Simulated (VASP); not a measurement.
Here is a VASP 6.6.1 calculation.

INCAR

```
PREC = Accurate
ENCUT = 500
EDIFF = 1E-6
ISMEAR = -1
SIGMA = 0.05
LREAL = F
LASPH = T
NELM = 120
ALGO = Normal
ISIF = 2
LWAVE = F
LCHARG = F
GGA = PS
IVDW = 13
NBANDS = 11
GGA_COMPAT = F
```

Contents of KPOINTS:

```
Automatic mesh
0
Gamma
  8 8 8
```

The input POSCAR:

```
AlAs
1.0
    0.0000000000      2.8207585592      2.8207585592
    2.8207585592      0.0000000000      2.8207585592
    2.8207585592      2.8207585592      0.0000000000
As Al
1 1
Direct
    0.7500000000      0.7500000000      0.7500000000
    0.0000000000      0.0000000000      0.0000000000
```

Potentials or basis: VASP PAW PBE potentials, release 64 (As, Al).

Launch:

```sh
$ cat potpaw_PBE.64/As/POTCAR potpaw_PBE.64/Al/POTCAR > POTCAR
$ mpirun -np 1 vasp_std > vasp.out
```

Question: Predict the band gap on the k mesh.

Answer: 1.30 eV, indirect (least direct gap 2.06 eV).

Question: Estimate the dispersion energy per atom.

Answer: -0.195 eV.

 Expect the measured gap to be larger: semilocal functionals such as PBEsol lack the derivative discontinuity.

Timing: the PBEsol+D4 single point behind this (2 atoms in its input) took 21 s on one MPI rank of AMD EPYC 7R43 (Zen 3). The host was shared with other jobs, which can slow a run.
